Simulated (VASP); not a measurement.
# DyAgH2 (P4/mmm) in VASP: a series of runs

The runs below take DyAgH2 through single point, relaxation of cell and atoms, with PBE.

All numbers are computed with VASP 6.6.1; they aren't measurements. Logs are shortened: lines on timing, memory, paths and dates and some standing lists are left out, and cuts for length are marked.

**1. The cell of the first run**

Symmetry: P4/mmm, No. 123, tetragonal system. Conventional cell: a = 4.126 Å, b = 4.126 Å, c = 3.215 Å, α = 90.00°, β = 90.00°, γ = 90.00°. Dy (site symmetry 4/mmm) has 8 H at 2.62 Å and 4 Ag at 2.92 Å and 2 Dy at 3.22 Å within 3.4 Å. Ag (site symmetry 4/mmm) has 8 H at 2.62 Å and 4 Dy at 2.92 Å and 2 Ag at 3.22 Å within 3.4 Å. Within 3.4 Å of H (site symmetry mmm) lie 4 Dy at 2.62 Å and 4 Ag at 2.62 Å and 6 H at 2.92 to 3.22 Å.

The cell was generated, and may not be a known phase.

**2. Single point, PBE**

File INCAR:

```
SYSTEM = DyAgH2
ALGO     = Normal         ! electronic algorithm
EDIFF    = 1E-6           ! SCF threshold, eV
ENCUT    = 500            ! plane-wave cutoff, eV
GGA      = PE             ! functional
GGA_COMPAT= .FALSE.      
ISIF     = 2              ! what is computed and relaxed
ISMEAR   = 0              ! smearing method
LASPH    = .TRUE.         ! aspherical terms in the spheres
LCHARG   = .FALSE.        ! write CHGCAR
LMAXMIX  = 6              ! l up to which the mixer works
LREAL    = .FALSE.        ! projectors in reciprocal space
LWAVE    = .FALSE.        ! write WAVECAR
NBANDS   = 19             ! bands
NELM     = 200            ! most SCF steps
PREC     = Accurate       ! precision mode
SIGMA    = 0.2            ! smearing width, eV
```

File KPOINTS:

```
k-points
0
G
  5 5 5
  0 0 0
```

File POSCAR:

```
DyAgH2
1.0
    4.1257120987      0.0000000000      0.0000000000
    0.0000000000      4.1257120987      0.0000000000
    0.0000000000      0.0000000000      3.2150611273
Dy Ag H
1 1 2
Direct
    0.5000000000      0.5000000000      0.0000000000
    0.0000000000      0.0000000000      0.0000000000
    0.0000000000      0.5000000000      0.5000000000
    0.5000000000      0.0000000000      0.5000000000
```

Potentials or basis: VASP PAW PBE potentials, release 64 (Dy_3, Ag, H), 4f in core.

Launch:

```bash
$ cat potpaw_PBE.64/Dy_3/POTCAR potpaw_PBE.64/Ag/POTCAR potpaw_PBE.64/H/POTCAR > POTCAR
$ mpirun -np 1 vasp_std > vasp.out
```

OUTCAR:

```text
SYSTEM = DyAgH2
   EDIFF = 1E-6
   ENCUT = 500
   GGA = PE
   ISIF = 2
   ISMEAR = 0
   LASPH = .TRUE.
   LREAL = .FALSE.
   NELM = 200
   PREC = Accurate

 ion  position               nearest neighbor table
   1  0.500  0.500  0.000-   2 2.92   2 2.92   2 2.92   2 2.92
   2  0.000  0.000  0.000-   1 2.92   1 2.92   1 2.92   1 2.92
   3  0.000  0.500  0.500-
   4  0.500  0.000  0.500-

  LATTYP: Found a simple tetragonal cell.
 ALAT       =     4.1257120987
 C/A-ratio  =     0.7792742320

  Lattice vectors:

 A1 = (   4.1257120987,   0.0000000000,   0.0000000000)
 A2 = (   0.0000000000,   4.1257120987,   0.0000000000)
 A3 = (   0.0000000000,   0.0000000000,   3.2150611273)

Analysis of symmetry for initial positions (statically):
=====================================================================
 Subroutine PRICEL returns:
 Original cell was already a primitive cell.

 Routine SETGRP: Setting up the symmetry group for a
 simple tetragonal supercell.

 Subroutine GETGRP returns: Found 16 space group operations
 (whereof 16 operations were pure point group operations)
 out of a pool of 16 trial point group operations.

The static configuration has the point symmetry D_4h.

Analysis of symmetry for dynamics (positions and initial velocities):
=====================================================================
 Subroutine PRICEL returns:
 Original cell was already a primitive cell.

 Routine SETGRP: Setting up the symmetry group for a
 simple tetragonal supercell.

 Subroutine GETGRP returns: Found 16 space group operations
 (whereof 16 operations were pure point group operations)
 out of a pool of 16 trial point group operations.

The dynamic configuration has the point symmetry D_4h.

 Subroutine INISYM returns: Found 16 space group operations
 (whereof 16 operations are pure point group operations),
 and found     1 'primitive' translations

----------------------------------------------------------------------------------------

                                     Primitive cell

  volume of cell :      54.7252

  direct lattice vectors                    reciprocal lattice vectors
     4.125712099  0.000000000  0.000000000     0.242382400  0.000000000  0.000000000
     0.000000000  4.125712099  0.000000000     0.000000000  0.242382400  0.000000000
     0.000000000  0.000000000  3.215061127     0.000000000  0.000000000  0.311036077

  length of vectors
     4.125712099  4.125712099  3.215061127     0.242382400  0.242382400  0.311036077

  position of ions in fractional coordinates (direct lattice)
     0.500000000  0.500000000  0.000000000
     0.000000000  0.000000000  0.000000000
     0.000000000  0.500000000  0.500000000
     0.500000000  0.000000000  0.500000000

  ion indices of the primitive-cell ions
   primitive index   ion index
                 1           1
                 2           2
                 3           3
                 4           4

----------------------------------------------------------------------------------------

 KPOINTS: k-points

Automatic generation of k-mesh.
 Grid dimensions read from file:
 generate k-points for:    5    5    5

 Generating k-lattice:

  Cartesian coordinates                     Fractional coordinates (reciprocal lattice)
     0.048476480  0.000000000  0.000000000     0.200000000  0.000000000  0.000000000
     0.000000000  0.048476480  0.000000000     0.000000000  0.200000000  0.000000000
     0.000000000  0.000000000  0.062207215     0.000000000  0.000000000  0.200000000

  Length of vectors
     0.048476480  0.048476480  0.062207215

  Shift w.r.t. Gamma in fractional coordinates (k-lattice)
     0.000000000  0.000000000  0.000000000

 Subroutine IBZKPT returns following result:
 ===========================================

 Found     18 irreducible k-points:

 Following reciprocal coordinates:
            Coordinates               Weight
  0.000000  0.000000  0.000000      1.000000
  0.200000  0.000000  0.000000      4.000000
  0.400000  0.000000  0.000000      4.000000
  0.200000  0.200000  0.000000      4.000000
  0.400000  0.200000  0.000000      8.000000
  0.400000  0.400000  0.000000      4.000000
[... 10 lines left out ...]
  0.400000  0.200000  0.400000     16.000000
  0.400000  0.400000  0.400000      8.000000
   k-points           NKPTS =     18   k-points in BZ     NKDIM =     18   number of bands    NBANDS=     19
   number of dos      NEDOS =    301   number of ions     NIONS =      4
   total plane-waves  NPLWV =  21600
   dimension x,y,z NGX =    30 NGY =   30 NGZ =   24
   dimension x,y,z NGXF=    60 NGYF=   60 NGZF=   48
   ions per type =               1   1   2
   NGX,Y,Z   is equivalent  to a cutoff of  12.09, 12.09, 12.41 a.u.
   NGXF,Y,Z  is equivalent  to a cutoff of  24.18, 24.18, 24.82 a.u.
 SYSTEM =  DyAgH2
   PREC   = accura    normal or accurate (medium, high low for compatibility)
   ISTART =      0    job   : 0-new  1-cont  2-samecut
   ICHARG =      2    charge: 1-file 2-atom 10-const
   ISPIN  =      1    spin polarized calculation?
   LNONCOLLINEAR =      F non collinear calculations
   LSORBIT =      F    spin-orbit coupling
   LASPH  =      T    aspherical Exc in radial PAW
   ENCUT  =  500.0 eV  36.75 Ry    6.06 a.u.   7.52  7.52  5.86*2*pi/ulx,y,z
   NELM   =    200;   NELMIN=  2; NELMDL= -5     # of ELM steps
   EDIFF  = 0.1E-05   stopping-criterion for ELM
   LREAL  =      F    real-space projection
   EDIFFG = 0.1E-04   stopping-criterion for IOM
   NSW    =      0    number of steps for IOM
   IBRION =     -1    ionic relax: 0-MD 1-quasi-New 2-CG
   NFREE  =      0    steps in history (QN), initial steepest desc. (CG)
   ISIF   =      2    stress and relaxation
   ISYM   =      2    0-nonsym 1-usesym 2-fastsym
   POTIM  = 0.5000    time-step for ionic-motion
   TEBEG  =    0.0;   TEEND  =   0.0 temperature during run
   PSTRESS=    0.0 pullay stress
   NELECT =      22.0000    total number of electrons
   NUPDOWN=      -1.0000    fix difference up-down
   EMIN   =  10.00;   EMAX   =-10.00  energy-range for DOS
   EFERMI =   0.00;   METHOD = LEGACY
   ISMEAR =     0;   SIGMA  =   0.20  broadening in eV -4-tet -1-fermi 0-gaus
   EFERMI_NEDOS =   21; number of points for ismear=-14 and -15
   IALGO  =     38    algorithm
   IMIX   =      4    mixing-type and parameters
     AMIX     =   0.40;   BMIX     =  1.00
     AMIX_MAG =   1.60;   BMIX_MAG =  1.00
  volume/ion in A,a.u.               =      13.68        92.33
  Fermi-wavevector in a.u.,A,eV,Ry     =   1.208240  2.283243 19.862396  1.459845
  Thomas-Fermi vector in A             =   2.343854
   LORBIT       =      0    0 simple, 1 ext, 2 COOP (PROOUT), +10 PAW based schemes
   GGA     = PE    functional components
   LHFCALC =     F    Hartree Fock is set to
   AEXX    =    0.0000 exact exchange contribution
   IVDW    =     0    specifies the selected vdW correction
   LEPSILON=     F    determine dielectric tensor
   LRPA    =     F    only Hartree local field effects (RPA)
 non-spin polarized calculation
 Gauss-broadening in eV      SIGMA  =   0.20
  energy-cutoff  :      500.00
  volume of cell :       54.73
 maximum number of plane-waves:      1403
 NGX is ok and might be reduce to    30
   NGX = 15   NGY = 15   NGZ = 11

 number of electron      22.0000001 magnetization

 Free energy of the ion-electron system (eV)
  ---------------------------------------------------
  ext. energy  EPLUGINS =         0.00000000
  ---------------------------------------------------
  free energy    TOTEN  =       -13.45926395 eV

  energy without entropy =      -13.44019515  energy(sigma->0) =      -13.44972955

 E-fermi :   4.8083     XC(G=0): -10.6685

 val. band max:        4.7529991267   @ k =   0.2000   0.0000   0.2000
 cond. band min:       5.0632889341   @ k =   0.4000   0.4000   0.2000
 fundamental gap:      0.3102898074
 Fermi energy:         4.8083040099

 k-point     1 :       0.0000    0.0000    0.0000
  band No.  band energies     occupation
      1     -18.9461      2.00000
      2     -18.9461      2.00000
      3     -18.5357      2.00000
      4      -3.2170      2.00000
      5      -1.4907      2.00000
      6      -0.5552      2.00000
[... 11 lines left out ...]
     18      10.5441      0.00000
     19      13.1930      0.00000

 k-point     2 :       0.2000    0.0000    0.0000
  band No.  band energies     occupation
      1     -18.9873      2.00000
      2     -18.9489      2.00000
      3     -18.5342      2.00000
      4      -2.7853      2.00000
      5      -1.2826      2.00000
      6      -0.3937      2.00000
[... 11 lines left out ...]
     18      10.8706      0.00000
     19      14.3162      0.00000

 k-point     3 :       0.4000    0.0000    0.0000
  band No.  band energies     occupation
      1     -19.0529      2.00000
      2     -18.9533      2.00000
      3     -18.5316      2.00000
      4      -1.7064      2.00000
      5      -0.9997      2.00000
      6      -0.1609      2.00000
[... 11 lines left out ...]
     18      12.1311      0.00000
     19      15.0670      0.00000

 k-point     4 :       0.2000    0.2000    0.0000
  band No.  band energies     occupation
      1     -18.9934      2.00000
      2     -18.9784      2.00000
      3     -18.5324      2.00000
      4      -2.3893      2.00000
      5      -1.0620      2.00000
      6      -0.3690      2.00000
[... 275 lines left out ...]
     18      11.6163      0.00000
     19      13.0143      0.00000

 k-point    17 :       0.4000    0.2000    0.4000
  band No.  band energies     occupation
      1     -19.2951      2.00000
      2     -18.9401      2.00000
      3     -18.8896      2.00000
      4      -1.0226      2.00000
      5      -0.8470      2.00000
      6      -0.1680      2.00000
[... 11 lines left out ...]
     18      11.1229      0.00000
     19      13.7890      0.00000

 k-point    18 :       0.4000    0.4000    0.4000
  band No.  band energies     occupation
      1     -19.2860      2.00000
      2     -18.9309      2.00000
      3     -18.9256      2.00000
      4      -1.2383      2.00000
      5      -1.2134      2.00000
      6      -0.3265      2.00000
[... 11 lines left out ...]
     18      11.0162      0.00000
     19      11.1903      0.00000

------------------------ aborting loop because EDIFF is reached ----------------------------------------

  FORCE on cell =-STRESS in cart. coord.  units (eV):
  Direction    XX          YY          ZZ          XY          YZ          ZX
  --------------------------------------------------------------------------------------
  -------------------------------------------------------------------------------------
  Total        0.0019249      0.0019249      0.0081159      0.0000000      0.0000000      0.0000000
  in kB        0.0563555      0.0563555      0.2376064      0.0000000      0.0000000      0.0000000
  external PRESSURE =       0.1167725 kB  Pullay stress =       0.0000000 kB

 VOLUME and BASIS-vectors are now :
 -----------------------------------------------------------------------------
  energy-cutoff  :      500.00
  volume of cell :       54.73
      direct lattice vectors                 reciprocal lattice vectors
     4.125712099  0.000000000  0.000000000     0.242382400  0.000000000  0.000000000
     0.000000000  4.125712099  0.000000000     0.000000000  0.242382400  0.000000000
     0.000000000  0.000000000  3.215061127     0.000000000  0.000000000  0.311036077

 POSITION                                       TOTAL-FORCE (eV/Angst)
 -----------------------------------------------------------------------------------
      2.06286      2.06286      0.00000         0.000000      0.000000      0.000000
      0.00000      0.00000      0.00000         0.000000      0.000000      0.000000
      0.00000      2.06286      1.60753         0.000000      0.000000      0.000000
      2.06286      0.00000      1.60753         0.000000      0.000000      0.000000
 -----------------------------------------------------------------------------------
    total drift:                                0.000000      0.000000      0.000000

  FREE ENERGIE OF THE ION-ELECTRON SYSTEM (eV)
  ---------------------------------------------------
  free  energy   TOTEN  =       -13.4592639498 eV

  energy  without entropy=      -13.4401951537  energy(sigma->0) =      -13.44972955
```

It took 22 s on 1 thread of Intel Xeon 8259CL, shared host; peak memory 0.17 GiB.

Results:

| Property | Result |
| --- | --- |
| Free energy | -13.4593 eV |
| Pressure | 0.0 GPa |
| Band gap on the k mesh | zero (bands 11 and 12 overlap by 1.40 eV) |

Caveat: the k points lie up to 0.39 Å⁻¹ apart, too coarse for converged energies and pressures of a metal; spin-orbit coupling is left out, which moves the levels of the heavy elements; the 4f electrons are frozen in the core, so they carry no moment and show no levels. Spin polarisation is off, so any magnetic state and its effect on volume and gap are missing.

(Continued in part 2 of 2.)

The gap in the log of VASP goes by the Fermi energy; the results here count the filled bands.